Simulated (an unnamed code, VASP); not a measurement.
**NaH: VASP beside the unnamed code**

```
Na H
1.0
     3.97283    0.00000    0.00000
    -1.98641    3.44057    0.00000
     0.00000    0.00000    4.87784
Na H
2 2
Cartesian
  0.0000 2.2937 1.2195
  1.9864 1.1469 3.6584
  0.0000 2.2937 3.6584
  1.9864 1.1469 1.2195
```

Change from the starting cell: the structure that the rattled cell fell into.

Alike in both runs: task relaxation of cell and atoms; functional PBE; k mesh 6 × 6 × 6; occupations gaussian, width 0.02 eV; no spin polarisation.

|  | VASP | unnamed code |
| --- | --- | --- |
| version | VASP 6.6.1 | unnamed code |
| potentials or method | VASP PAW PBE potentials, release 64 (Na_pv, H) | scalar-relativistic, plane waves, PAW |
| plane-wave cutoff (eV) | 600 | 420 |
| valence electrons in the cell | 16 | 20 |

The unnamed code gave:

| Item | Value |
| --- | --- |
| gap on the k mesh at the Fermi level, each at its own relaxed structure (eV) | 3.34 |
| relaxed volume (Å³/atom) | 16.67 |
| relaxed length of the cell vector where the two differ most in proportion (Å) | 4.878 |

Question: Which values does VASP return?

Answer: gap on the k mesh at the Fermi level, each at its own relaxed structure (eV): 3.35; relaxed volume (Å³/atom): 16.67; relaxed length of the cell vector where the two differ most in proportion (Å): 4.878.

VASP's potentials hold 16 valence electrons a cell and the unnamed code's 20, so a difference there can come from the potentials and not from the codes.

Noted on VASP's run: the relaxation stopped at its first step, so nothing moved.

Cost of the runs:

|  | VASP | unnamed code |
| --- | --- | --- |
| wall time | not given | 1.8 s |
| run on | 1 core | 1 thread |
| processor | Intel Xeon 6975P-C (Granite Rapids) | Intel Xeon 6975P-C (Granite Rapids) |
| launch command | `mpirun -np 1 vasp_std > vasp.out` | `dft run input.yaml --threads 1 --pin off --max-ram 3072MiB --backend cpu --events-out ev --progress --plain --runs-dir out` |

Each run was timed once on a shared host, so it is rough. The unnamed code's time covers its whole relaxation, of 2 steps. The unnamed code was a development build. These times show the scale of the cost.
